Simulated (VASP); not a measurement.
# CdTe (F-43m) in VASP: a series of runs

The runs below take CdTe through single point, relaxation of cell and atoms, with LDA.

Program: VASP 6.6.1. These are calculated values, not measurements. Logs are shortened: lines on timing, memory, paths and dates and some standing lists are left out, and cuts for length are marked.

### Step 1. The cell of the first run

Symmetry: F-43m, No. 216, cubic system. The conventional cell has a = 5.727 Å, b = 5.727 Å, c = 5.727 Å, α = 90.00°, β = 90.00°, γ = 90.00°. Cd (site symmetry -43m) has 4 Te at 2.48 Å within 3.3 Å. Te (site symmetry -43m) has 4 Cd at 2.48 Å within 3.3 Å.

### Step 2. Single point, LDA

Contents of INCAR:

```
SYSTEM = CdTe
PREC     = Accurate       ! precision mode
ENCUT    = 500            ! plane-wave cutoff, eV
EDIFF    = 1E-6           ! SCF threshold, eV
ISMEAR   = 0              ! smearing method
SIGMA    = 0.01           ! smearing width, eV
LREAL    = .False.        ! projectors in reciprocal space
LASPH    = .True.         ! aspherical terms in the spheres
NELM     = 120            ! most SCF steps
ALGO     = Normal         ! electronic algorithm
ISIF     = 2              ! what is computed and relaxed
LWAVE    = .False.        ! write WAVECAR
LCHARG   = .False.        ! write CHGCAR
GGA      = CA             ! functional
NBANDS   = 16             ! bands
GGA_COMPAT= .False.
```

Contents of KPOINTS:

```
Automatic mesh
0
Gamma
  8 8 8
  0 0 0
```

Contents of POSCAR:

```
CdTe
1.0
    0.0000000000      2.8632992484      2.8632992484
    2.8632992484      0.0000000000      2.8632992484
    2.8632992484      2.8632992484      0.0000000000
Cd Te
1 1
Direct
    0.0000000000      0.0000000000      0.0000000000
    0.7500000000      0.7500000000      0.7500000000
```

Potentials or basis: VASP PAW LDA potentials, release 64 (Cd, Te).

Started as:

```console
$ cat potpaw_LDA.64/Cd/POTCAR potpaw_LDA.64/Te/POTCAR > POTCAR
$ mpirun -np 1 vasp_std > vasp.out
```

OUTCAR:

```text
SYSTEM = CdTe
   PREC = Accurate
   ENCUT = 500
   EDIFF = 1E-6
   ISMEAR = 0
   LREAL = .False.
   LASPH = .True.
   NELM = 120
   ISIF = 2
   GGA = CA

 ion  position               nearest neighbor table
   1  0.000  0.000  0.000-   2 2.48   2 2.48   2 2.48   2 2.48
   2  0.750  0.750  0.750-   1 2.48   1 2.48   1 2.48   1 2.48

  LATTYP: Found a face centered cubic cell.
 ALAT       =     5.7265984968

  Lattice vectors:

 A1 = (   0.0000000000,   2.8632992484,   2.8632992484)
 A2 = (   2.8632992484,   0.0000000000,   2.8632992484)
 A3 = (   2.8632992484,   2.8632992484,   0.0000000000)

Analysis of symmetry for initial positions (statically):
=====================================================================
 Subroutine PRICEL returns:
 Original cell was already a primitive cell.

 Routine SETGRP: Setting up the symmetry group for a
 face centered cubic supercell.

 Subroutine GETGRP returns: Found 24 space group operations
 (whereof 24 operations were pure point group operations)
 out of a pool of 48 trial point group operations.

The static configuration has the point symmetry T_d .

Analysis of symmetry for dynamics (positions and initial velocities):
=====================================================================
 Subroutine PRICEL returns:
 Original cell was already a primitive cell.

 Routine SETGRP: Setting up the symmetry group for a
 face centered cubic supercell.

 Subroutine GETGRP returns: Found 24 space group operations
 (whereof 24 operations were pure point group operations)
 out of a pool of 48 trial point group operations.

The dynamic configuration has the point symmetry T_d .

 Subroutine INISYM returns: Found 24 space group operations
 (whereof 24 operations are pure point group operations),
 and found     1 'primitive' translations

----------------------------------------------------------------------------------------

                                     Primitive cell

  volume of cell :      46.9494

  direct lattice vectors                    reciprocal lattice vectors
     0.000000000  2.863299248  2.863299248    -0.174623732  0.174623732  0.174623732
     2.863299248  0.000000000  2.863299248     0.174623732 -0.174623732  0.174623732
     2.863299248  2.863299248  0.000000000     0.174623732  0.174623732 -0.174623732

  length of vectors
     4.049316630  4.049316630  4.049316630     0.302457176  0.302457176  0.302457176

  position of ions in fractional coordinates (direct lattice)
[... 79 lines left out ...]
   EDIFF  = 0.1E-05   stopping-criterion for ELM
   LREAL  =      F    real-space projection
   EDIFFG = 0.1E-04   stopping-criterion for IOM
   NSW    =      0    number of steps for IOM
   IBRION =     -1    ionic relax: 0-MD 1-quasi-New 2-CG
   NFREE  =      0    steps in history (QN), initial steepest desc. (CG)
   ISIF   =      2    stress and relaxation
   ISYM   =      2    0-nonsym 1-usesym 2-fastsym
   POTIM  = 0.5000    time-step for ionic-motion
   TEBEG  =    0.0;   TEEND  =   0.0 temperature during run
   PSTRESS=    0.0 pullay stress
   NELECT =      18.0000    total number of electrons
   NUPDOWN=      -1.0000    fix difference up-down
   EMIN   =  10.00;   EMAX   =-10.00  energy-range for DOS
   EFERMI =   0.00;   METHOD = LEGACY
   ISMEAR =     0;   SIGMA  =   0.01  broadening in eV -4-tet -1-fermi 0-gaus
   EFERMI_NEDOS =   21; number of points for ismear=-14 and -15
   IALGO  =     38    algorithm
   IMIX   =      4    mixing-type and parameters
     AMIX     =   0.40;   BMIX     =  1.00
     AMIX_MAG =   1.60;   BMIX_MAG =  1.00
  volume/ion in A,a.u.               =      23.47       158.42
  Fermi-wavevector in a.u.,A,eV,Ry     =   1.189293  2.247438 19.244329  1.414418
  Thomas-Fermi vector in A             =   2.325404
   LORBIT       =      0    0 simple, 1 ext, 2 COOP (PROOUT), +10 PAW based schemes
   GGA     = CA    functional components
   LHFCALC =     F    Hartree Fock is set to
   AEXX    =    0.0000 exact exchange contribution
   IVDW    =     0    specifies the selected vdW correction
   LEPSILON=     F    determine dielectric tensor
   LRPA    =     F    only Hartree local field effects (RPA)
 non-spin polarized calculation
 Gauss-broadening in eV      SIGMA  =   0.01
  energy-cutoff  :      500.00
  volume of cell :       46.95
 maximum number of plane-waves:      1243
 NGX is ok and might be reduce to    30

 number of electron      18.0000005 magnetization

 Free energy of the ion-electron system (eV)
  ---------------------------------------------------
  ext. energy  EPLUGINS =         0.00000000
  ---------------------------------------------------
  free energy    TOTEN  =        -4.49586875 eV

  energy without entropy =       -4.49586875  energy(sigma->0) =       -4.49586875

 E-fermi :   6.5998     XC(G=0): -10.6437

 val. band max:        6.5488096937   @ k =   0.0000   0.0000   0.0000
 cond. band min:       7.9406679714   @ k =   0.5000   0.5000   0.0000
 fundamental gap:      1.3918582777
 Fermi energy:         6.5998003684

 k-point     1 :       0.0000    0.0000    0.0000
  band No.  band energies     occupation
      1      -7.6518      2.00000
      2      -3.9224      2.00000
      3      -3.9224      2.00000
      4      -3.9224      2.00000
      5      -3.2777      2.00000
      6      -3.2777      2.00000
[... 433 lines left out ...]
      3      -3.6729      2.00000
      4      -3.3433      2.00000
      5      -3.2775      2.00000
      6      -2.3076      2.00000
[... 8 lines left out ...]
     15      16.7177      0.00000
     16      18.1162      0.00000

 [... further k-points ...]

------------------------ aborting loop because EDIFF is reached ----------------------------------------

  FORCE on cell =-STRESS in cart. coord.  units (eV):
  Direction    XX          YY          ZZ          XY          YZ          ZX
  --------------------------------------------------------------------------------------
  -------------------------------------------------------------------------------------
  Total       10.5519169     10.5519169     10.5519169      0.0000000      0.0000000     -0.0000000
  in kB      360.0905546    360.0905546    360.0905546      0.0000000      0.0000000     -0.0000000
  external PRESSURE =     360.0905546 kB  Pullay stress =       0.0000000 kB

 VOLUME and BASIS-vectors are now :
 -----------------------------------------------------------------------------
  energy-cutoff  :      500.00
  volume of cell :       46.95
      direct lattice vectors                 reciprocal lattice vectors
     0.000000000  2.863299248  2.863299248    -0.174623732  0.174623732  0.174623732
     2.863299248  0.000000000  2.863299248     0.174623732 -0.174623732  0.174623732
     2.863299248  2.863299248  0.000000000     0.174623732  0.174623732 -0.174623732

 POSITION                                       TOTAL-FORCE (eV/Angst)
 -----------------------------------------------------------------------------------
      0.00000      0.00000      0.00000         0.000000      0.000000      0.000000
      4.29495      4.29495      4.29495        -0.000000     -0.000000     -0.000000
 -----------------------------------------------------------------------------------
    total drift:                               -0.000000     -0.000000     -0.000000

  FREE ENERGIE OF THE ION-ELECTRON SYSTEM (eV)
  ---------------------------------------------------
  free  energy   TOTEN  =        -4.4958687482 eV

  energy  without entropy=       -4.4958687482  energy(sigma->0) =       -4.49586875
```

stdout:

```text
POSCAR found type information on POSCAR CdTe
 POSCAR found :  2 types and       2 ions
 scaLAPACK will be used
 LDA part: xc-table for (Slater(with rela. corr.)+CA(PZ))
 , standard interpolation
 POSCAR, INCAR and KPOINTS ok, starting setup
 FFT: planning ... GRIDC
 FFT: planning ... GRID_SOFT
 FFT: planning ... GRID
 WAVECAR not read
 entering main loop
```

It took 19 s on 1 thread of Intel Xeon (Emerald Rapids), shared host; peak memory 0.16 GiB.

Results:

```yaml
Free_energy: -4.4959 eV
Pressure: 36.0 GPa
Band_gap_on_the_k_mesh: 1.39 eV (least direct gap 1.71 eV)
```

Caveat: the cell stands under pressure; spin-orbit coupling is left out, which moves the levels of the heavy elements. A k mesh can miss the band edges.

(Part 1 of 2 ends here.)
